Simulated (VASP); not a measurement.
# CmSe2 (Fm-3m) in VASP: notebook

The runs below take CmSe2 through single point, with LDA+U.

Program: VASP 6.6.1. These are calculated values, not measurements. Logs are shortened: lines on timing, memory, paths and dates and some standing lists are left out, and cuts for length are marked.

### 1 The cell of the first run

It takes space group Fm-3m (No. 225, cubic). Conventional cell: a = 6.809 Å, b = 6.809 Å, c = 6.809 Å, α = 90.00°, β = 90.00°, γ = 90.00°. Cm (site symmetry m-3m) has 8 Se at 2.95 Å within 3.9 Å. Se (site symmetry -43m) has 4 Cm at 2.95 Å and 6 Se at 3.40 Å within 3.9 Å.

### 2 Single point, LDA+U, collinear spin

Contents of INCAR:

```
ALGO = Normal
EDIFF = 1E-6
ENCUT = 500
GGA_COMPAT = False
ISIF = 2
ISMEAR = 0
ISPIN = 2
LASPH = True
LCHARG = False
LDAU = True
LDAUJ = 0 0
LDAUL = 3 -1
LDAUPRINT = 1
LDAUTYPE = 2
LDAUU = 6 0
LMAXMIX = 6
LORBIT = 11
LREAL = False
LWAVE = False
MAGMOM = 3 0 0
NBANDS = 26
NELM = 200
NUPDOWN = 3.0
PREC = Accurate
SIGMA = 0.05
```

Contents of KPOINTS:

```
k-points
0
Gamma
  5 5 5
```

Contents of POSCAR:

```
CmSe2
1.0
    0.0000000000      3.4046647951      3.4046647951
    3.4046647951      0.0000000000      3.4046647951
    3.4046647951      3.4046647951      0.0000000000
Cm Se
1 2
Direct
    0.0000000000      0.0000000000      0.0000000000
    0.2500000000      0.2500000000      0.2500000000
    0.7500000000      0.7500000000      0.7500000000
```

Potentials or basis: VASP PAW LDA potentials, release 64 (Cm, Se).

Started as:

```sh
cat potpaw_LDA.64/Cm/POTCAR potpaw_LDA.64/Se/POTCAR > POTCAR
mpirun -np 1 vasp_std > vasp.out
```

OUTCAR:

```text
EDIFF = 1E-6
   ENCUT = 500
   ISIF = 2
   ISMEAR = 0
   ISPIN = 2
   LASPH = True
   LORBIT = 11
   LREAL = False
   NELM = 200
   NUPDOWN = 3.0
   PREC = Accurate

 ion  position               nearest neighbor table
   1  0.000  0.000  0.000-   3 2.95   3 2.95   3 2.95   2 2.95   2 2.95   2 2.95   3 2.95   2 2.95

   2  0.250  0.250  0.250-   1 2.95   1 2.95   1 2.95   1 2.95
   3  0.750  0.750  0.750-   1 2.95   1 2.95   1 2.95   1 2.95

  LATTYP: Found a face centered cubic cell.
 ALAT       =     6.8093295902

  Lattice vectors:

 A1 = (   0.0000000000,   3.4046647951,   3.4046647951)
 A2 = (   3.4046647951,   0.0000000000,   3.4046647951)
 A3 = (   3.4046647951,   3.4046647951,   0.0000000000)

Analysis of symmetry for initial positions (statically):
=====================================================================
 Subroutine PRICEL returns:
 Original cell was already a primitive cell.

 Routine SETGRP: Setting up the symmetry group for a
 face centered cubic supercell.

 Subroutine GETGRP returns: Found 48 space group operations
 (whereof 48 operations were pure point group operations)
 out of a pool of 48 trial point group operations.

The static configuration has the point symmetry O_h .

Analysis of symmetry for dynamics (positions and initial velocities):
=====================================================================
 Subroutine PRICEL returns:
 Original cell was already a primitive cell.

 Routine SETGRP: Setting up the symmetry group for a
 face centered cubic supercell.

 Subroutine GETGRP returns: Found 48 space group operations
 (whereof 48 operations were pure point group operations)
 out of a pool of 48 trial point group operations.

The dynamic configuration has the point symmetry O_h .

Analysis of structural, dynamic, and magnetic symmetry:
=====================================================================
 Subroutine PRICEL returns:
 Original cell was already a primitive cell.

 Routine SETGRP: Setting up the symmetry group for a
 face centered cubic supercell.

 Subroutine GETGRP returns: Found 48 space group operations
 (whereof 48 operations were pure point group operations)
 out of a pool of 48 trial point group operations.

The overall configuration has the point symmetry O_h .

 Subroutine INISYM returns: Found 48 space group operations
 (whereof 48 operations are pure point group operations),
 and found     1 'primitive' translations

----------------------------------------------------------------------------------------

                                     Primitive cell

  volume of cell :      78.9320

  direct lattice vectors                    reciprocal lattice vectors
     0.000000000  3.404664795  3.404664795    -0.146857335  0.146857335  0.146857335
     3.404664795  0.000000000  3.404664795     0.146857335 -0.146857335  0.146857335
     3.404664795  3.404664795  0.000000000     0.146857335  0.146857335 -0.146857335

[... 120 lines left out ...]
 -0.0028  0.0000  0.9916  0.0000 -0.0000 -0.0000 -0.0000
 -0.0000  0.0000  0.0000  0.9881  0.0000  0.0000  0.0000
 -0.0000 -0.0000 -0.0000  0.0000  0.9916  0.0000  0.0028
  0.0000 -0.0000 -0.0000  0.0000  0.0000  0.9938 -0.0000
  0.0000 -0.0000 -0.0000  0.0000  0.0028 -0.0000  0.9902

spin component  2

  0.0197  0.0000  0.0077  0.0000 -0.0000 -0.0000 -0.0000
  0.0000  1.0119  0.0000  0.0000  0.0000  0.0000 -0.0000
  0.0077  0.0000  0.0157 -0.0000 -0.0000 -0.0000 -0.0000
  0.0000  0.0000 -0.0000  0.0257 -0.0000 -0.0000  0.0000
 -0.0000  0.0000 -0.0000 -0.0000  0.0157  0.0000 -0.0077
 -0.0000  0.0000 -0.0000 -0.0000  0.0000  0.0097  0.0000
 -0.0000 -0.0000 -0.0000  0.0000 -0.0077  0.0000  0.0197

 occupancies and eigenvectors

  o =  0.0097  v =  0.0000  0.0000  0.0000  0.0000  0.0000  0.0000  0.0000  0.0003 -0.0000 -0.0004 -0.0000 -0.7906  0.0043 -0.6124      0.0000  0.0000  0.0000  0.0000  0.0000  0.0000  0.0000  0.0000  0.0000  0.0000  0.0000  0.0000  0.0000  0.0000
  o =  0.0097  v =  0.0000  0.0000  0.0000  0.0000  0.0000  0.0000  0.0000  0.6124 -0.0000 -0.7906 -0.0000  0.0004 -0.0002  0.0003      0.0000  0.0000  0.0000  0.0000  0.0000  0.0000  0.0000  0.0000  0.0000  0.0000  0.0000  0.0000  0.0000  0.0000
  o =  0.0097  v =  0.0000  0.0000  0.0000  0.0000  0.0000  0.0000  0.0000 -0.0001  0.0000  0.0001 -0.0000 -0.0034 -1.0000 -0.0026      0.0000  0.0000  0.0000  0.0000  0.0000  0.0000  0.0000  0.0000  0.0000  0.0000  0.0000  0.0000  0.0000  0.0000
  o =  0.0257  v =  0.0000  0.0000  0.0000  0.0000  0.0000  0.0000  0.0000  0.0004  0.0000  0.0003  1.0000 -0.0006 -0.0000  0.0007      0.0000  0.0000  0.0000  0.0000  0.0000  0.0000  0.0000  0.0000  0.0000  0.0000  0.0000  0.0000  0.0000  0.0000
  o =  0.0257  v =  0.0000  0.0000  0.0000  0.0000  0.0000  0.0000  0.0000 -0.0002 -0.0000 -0.0002  0.0009  0.6124  0.0000 -0.7906      0.0000  0.0000  0.0000  0.0000  0.0000  0.0000  0.0000  0.0000  0.0000  0.0000  0.0000  0.0000  0.0000  0.0000
  o =  0.0257  v =  0.0000  0.0000  0.0000  0.0000  0.0000  0.0000  0.0000  0.7906  0.0000  0.6124 -0.0005  0.0002 -0.0000 -0.0002      0.0000  0.0000  0.0000  0.0000  0.0000  0.0000  0.0000  0.0000  0.0000  0.0000  0.0000  0.0000  0.0000  0.0000
  o =  0.0474  v =  0.0000  1.0000  0.0000 -0.0000  0.0000 -0.0000  0.0000  0.0000  0.0000  0.0000  0.0000  0.0000  0.0000  0.0000      0.0000  0.0000  0.0000  0.0000  0.0000  0.0000  0.0000  0.0000  0.0000  0.0000  0.0000  0.0000  0.0000  0.0000
  o =  0.9881  v =  0.0147 -0.0000  0.0114 -0.9976  0.0411 -0.0000 -0.0530  0.0000  0.0000  0.0000  0.0000  0.0000  0.0000  0.0000      0.0000  0.0000  0.0000  0.0000  0.0000  0.0000  0.0000  0.0000  0.0000  0.0000  0.0000  0.0000  0.0000  0.0000
  o =  0.9881  v =  0.7904 -0.0000  0.6123  0.0187  0.0007  0.0000 -0.0010  0.0000  0.0000  0.0000  0.0000  0.0000  0.0000  0.0000      0.0000  0.0000  0.0000  0.0000  0.0000  0.0000  0.0000  0.0000  0.0000  0.0000  0.0000  0.0000  0.0000  0.0000
  o =  0.9881  v = -0.0019  0.0000 -0.0015  0.0670  0.6110  0.0000 -0.7888  0.0000  0.0000  0.0000  0.0000  0.0000  0.0000  0.0000      0.0000  0.0000  0.0000  0.0000  0.0000  0.0000  0.0000  0.0000  0.0000  0.0000  0.0000  0.0000  0.0000  0.0000
  o =  0.9938  v =  0.0004 -0.0000 -0.0005  0.0000 -0.0513 -0.9979 -0.0397  0.0000  0.0000  0.0000  0.0000  0.0000  0.0000  0.0000      0.0000  0.0000  0.0000  0.0000  0.0000  0.0000  0.0000  0.0000  0.0000  0.0000  0.0000  0.0000  0.0000  0.0000
  o =  0.9938  v =  0.0119  0.0000 -0.0153  0.0000 -0.7888  0.0648 -0.6110  0.0000  0.0000  0.0000  0.0000  0.0000  0.0000  0.0000      0.0000  0.0000  0.0000  0.0000  0.0000  0.0000  0.0000  0.0000  0.0000  0.0000  0.0000  0.0000  0.0000  0.0000
  o =  0.9938  v =  0.6123  0.0000 -0.7904  0.0000  0.0153 -0.0007  0.0119  0.0000  0.0000  0.0000  0.0000  0.0000  0.0000  0.0000      0.0000  0.0000  0.0000  0.0000  0.0000  0.0000  0.0000  0.0000  0.0000  0.0000  0.0000  0.0000  0.0000  0.0000
  o =  1.0119  v =  0.0000  0.0000  0.0000  0.0000  0.0000  0.0000  0.0000  0.0000 -1.0000 -0.0000 -0.0000 -0.0000 -0.0000  0.0000      0.0000  0.0000  0.0000  0.0000  0.0000  0.0000  0.0000  0.0000  0.0000  0.0000  0.0000  0.0000  0.0000  0.0000

 number of electron      30.0000001 magnetization       3.0000000

 Free energy of the ion-electron system (eV)
  ---------------------------------------------------
  ext. energy  EPLUGINS =         0.00000000
  ---------------------------------------------------
  free energy    TOTEN  =       -25.09074004 eV

  energy without entropy =      -25.08138334  energy(sigma->0) =      -25.08606169

 E-fermi :   8.1573     XC(G=0): -10.2247

 val. band max:        8.1440751775   @ k =   0.2000   0.2000   0.0000
 cond. band min:       4.7521673407   @ k =   0.4000   0.2000   0.0000
 fundamental gap:     -3.3919078368
 Fermi energy:         4.7457705428

 spin component 1

 k-point     1 :       0.0000    0.0000    0.0000
  band No.  band energies     occupation
      1     -45.1096      1.00000
      2     -15.2836      1.00000
      3     -15.2836      1.00000
      4     -15.2836      1.00000
      5      -7.9877      1.00000
      6      -5.7422      1.00000
[... 279 lines left out ...]
     25      12.3884      0.00000
     26      13.3587      0.00000
 Fermi energy:         8.1573461927

 spin component 2

 k-point     1 :       0.0000    0.0000    0.0000
  band No.  band energies     occupation
      1     -42.8096      1.00000
      2     -13.7152      1.00000
      3     -13.7152      1.00000
      4     -13.7152      1.00000
      5      -8.4498      1.00000
      6      -6.3584      1.00000
[... 279 lines left out ...]
     25      12.7535      0.00000
     26      13.6358      0.00000

------------------------ aborting loop because EDIFF is reached ----------------------------------------

  FORCE on cell =-STRESS in cart. coord.  units (eV):
  Direction    XX          YY          ZZ          XY          YZ          ZX
  --------------------------------------------------------------------------------------
  -------------------------------------------------------------------------------------
  Total        0.2930915      0.2930915      0.2930915     -0.0000000     -0.0000000      0.0000000
  in kB        5.9492303      5.9492303      5.9492303     -0.0000000     -0.0000000      0.0000000
  external PRESSURE =       5.9492303 kB  Pullay stress =       0.0000000 kB

 VOLUME and BASIS-vectors are now :
 -----------------------------------------------------------------------------
  energy-cutoff  :      500.00
  volume of cell :       78.93
      direct lattice vectors                 reciprocal lattice vectors
     0.000000000  3.404664795  3.404664795    -0.146857335  0.146857335  0.146857335
     3.404664795  0.000000000  3.404664795     0.146857335 -0.146857335  0.146857335
     3.404664795  3.404664795  0.000000000     0.146857335  0.146857335 -0.146857335

 POSITION                                       TOTAL-FORCE (eV/Angst)
 -----------------------------------------------------------------------------------
      0.00000      0.00000      0.00000        -0.000000     -0.000000     -0.000000
      1.70233      1.70233      1.70233        -0.000000     -0.000000      0.000000
      5.10700      5.10700      5.10700         0.000000      0.000000     -0.000000
 -----------------------------------------------------------------------------------
    total drift:                               -0.000000      0.000000      0.000000

  FREE ENERGIE OF THE ION-ELECTRON SYSTEM (eV)
  ---------------------------------------------------
  free  energy   TOTEN  =       -25.0907400439 eV

  energy  without entropy=      -25.0813833350  energy(sigma->0) =      -25.08606169

 total charge

# of ion       s       p       d       f       tot
--------------------------------------------------
    1        2.175   6.193   0.745   7.090  16.204
    2        1.477   2.313   0.034   0.000   3.824
    3        1.477   2.313   0.034   0.000   3.824
--------------------------------------------------
tot          5.129  10.820   0.813   7.090  23.852

 magnetization (x)

# of ion       s       p       d       f       tot
--------------------------------------------------
    1       -0.013  -0.137  -0.149   4.864   4.565
    2       -0.014  -0.457  -0.015   0.000  -0.487
    3       -0.014  -0.457  -0.015   0.000  -0.487
--------------------------------------------------
tot         -0.041  -1.051  -0.180   4.864   3.592
```

Wall time 2.7 min (1 thread of Intel Xeon 8259CL, shared host); peak memory 0.22 GiB.

Results:

```
Free energy                                           : -25.0907 eV
Pressure                                              : 0.6 GPa
Net moment                                            : 3.00 μB per cell
Site moments                                          : Cm +4.57; Se -0.49 μB
Valence electrons inside the program's atomic spheres : Cm 16.20; Se 3.82
```

Eigenvalues of the final occupation matrices:
```tsv
site	spin	trace	eigenvalues
site 1 f	1	5.99	0.05 0.99 0.99 0.99 0.99 0.99 0.99
site 1 f	2	1.12	0.01 0.01 0.01 0.03 0.03 0.03 1.01
```

Caveat: the magnetic or orbital state may not be the lowest; spin-orbit coupling is left out, which moves the levels of the heavy elements; the total moment is fixed, so each spin has its own Fermi level and the state may be an excited one.

### 3 Single point, LDA+U, collinear spin

Contents of INCAR:

```
PREC     = Accurate       # precision mode
ENCUT    = 500            # plane-wave cutoff, eV
EDIFF    = 1E-6           # SCF threshold, eV
ISMEAR   = 0              # smearing method
SIGMA    = 0.05           # smearing width, eV
LREAL    = F              # projectors in reciprocal space
LASPH    = T              # aspherical terms in the spheres
NELM     = 200            # most SCF steps
ALGO     = Normal         # electronic algorithm
ISIF     = 2              # what is computed and relaxed
LWAVE    = F              # write WAVECAR
LCHARG   = F              # write CHGCAR
ISPIN    = 2              # spin polarisation
MAGMOM   = 7.29 -0.56 -0.56 # initial moments
LORBIT   = 11             # projections on sites
NUPDOWN  = 5.4            # fixed moment
LMAXMIX  = 6              # l up to which the mixer works
LDAU     = T              # DFT+U
LDAUTYPE = 2            
LDAUL    = 3 -1           # shell
LDAUU    = 6 0            # U, eV
LDAUJ    = 0 0          
LDAUPRINT= 1            
NBANDS   = 26             # bands
GGA_COMPAT= F
```

Contents of KPOINTS:

```
regular mesh
0
Gamma
  5 5 5
```

POSCAR is that of step 2.

Potentials or basis: VASP PAW LDA potentials, release 64 (Cm, Se).

Started as:

```sh
cat potpaw_LDA.64/Cm/POTCAR potpaw_LDA.64/Se/POTCAR > POTCAR
mpirun -np 1 vasp_std > vasp.out
```

It took 1.9 min on 1 thread of Intel Xeon 8259CL, shared host; peak memory 0.22 GiB.

It converged, with:

- Free energy: -28.2637 eV
- Pressure: 0.2 GPa
- Net moment: 5.40 μB per cell
- Site moments: Cm +6.58; Se -0.41 μB
- Valence electrons inside the program's atomic spheres: Cm 16.17; Se 3.84

Eigenvalues of the final occupation matrices:
```
    site  spin  trace                         eigenvalues
site 1 f     1   6.94  0.99 0.99 0.99 0.99 0.99 0.99 0.99
site 1 f     2   0.12  0.01 0.01 0.01 0.01 0.01 0.01 0.05
```

Caveat: the magnetic or orbital state may not be the lowest; spin-orbit coupling is left out, which moves the levels of the heavy elements; the total moment is fixed, so each spin has its own Fermi level and the state may be an excited one.
